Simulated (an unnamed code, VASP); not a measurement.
## One calculation of GaN, two programs

POSCAR

```
GaN
1.0
    0.0000000000      1.9686141080      2.9529211620
    1.9686141080      0.0000000000      2.9529211620
    1.9686141080      1.9686141080      0.0000000000
Ga N
1 1
Direct
    0.0000000000      0.0000000000      0.0000000000
    0.7500000000      0.7500000000      0.7500000000
```

The input INCAR.step1:

```
SYSTEM = GaN
  PREC = Accurate
  ENCUT = 520
  ISMEAR = 0
  SIGMA = 0.05
  LREAL = .FALSE.
  LASPH = .TRUE.
  NELM = 80
  NBANDS = 16
  GGA = PE
  ALGO = Normal
  EDIFF = 1E-4
  LWAVE = .TRUE.
  LCHARG = .FALSE.
```

Contents of INCAR.step2:

```
SYSTEM = GaN
  PREC = Accurate
  ENCUT = 520
  EDIFF = 1E-6
  ISMEAR = 0
  SIGMA = 0.05
  LREAL = .FALSE.
  LASPH = .TRUE.
  NELM = 80
  ALGO = Normal
  ISIF = 2
  LWAVE = .FALSE.
  LCHARG = .FALSE.
  METAGGA = R2SCAN
  LMIXTAU = .TRUE.
  NBANDS = 16
  ISTART = 1
```

File KPOINTS:

```
regular mesh
0
G
  12 12 12
  0 0 0
```

Input for the unnamed code:

```yaml
crystal:
  lattice:
    - [0.0, 1.968614108, 2.952921162]
    - [1.968614108, 0.0, 2.952921162]
    - [1.968614108, 1.968614108, 0.0]
  atoms:
    - { symbol: Ga, position: [0.0, 0.0, 0.0] }
    - { symbol: "N", position: [0.75, 0.75, 0.75] }
basis:
  ecutwfc: 500
kpoints:
  mp_grid: { grid: [12, 12, 12] }
hamiltonian:
  xc: r2scan
scf:
  occupations: { method: gaussian, width: 0.05 }
output:
  forces: true
  stress: true
  eigenvalues: true
  write_density: true
  write_potential: true
  elf: true
  volumetric_format: npy
```

Alike in both runs: task single point; functional r2SCAN; k mesh 12 × 12 × 12; occupations gaussian, width 0.05 eV; no spin polarisation.

|  | VASP | unnamed code |
| --- | --- | --- |
| version | VASP 6.6.1 | unnamed code |
| potentials or method | VASP PAW PBE potentials, release 64 (Ga_d, N) | scalar-relativistic, plane waves, PAW |
| plane-wave cutoff (eV) | 520 | 500 |
| valence electrons in the cell | 18 | 18 |

```tsv
	VASP	unnamed code	unnamed code less VASP
gap on the k mesh at the Fermi level (eV)	none	none	-
pressure (GPa)	-4.5	-5.3	-0.80
traceless stress, the component that is largest in VASP (GPa)	-71.27	-71.87	-0.600
```

VASP's potentials were made for PBE, not for r2SCAN. A gap of «none» marks a metal or a gap that the smearing closes.

Run times:

|  | unnamed code | VASP |
| --- | --- | --- |
| wall time | 9.2 s | not given |
| run on | 1 thread | 1 core |
| processor | Intel Xeon Platinum 8488C (Sapphire Rapids) | AMD EPYC 7R32 (Zen 2) |
| launch command | `dft run input.yaml --threads 1 --pin off --max-ram 2560MiB --backend cpu --events-out ev --progress --plain --runs-dir out` | `mpirun -np 1 vasp_std > vasp.out` |

Each time is that of a single run on a host shared with other jobs, which can slow it. A time includes anything else that the run computed. The unnamed code was a development build.
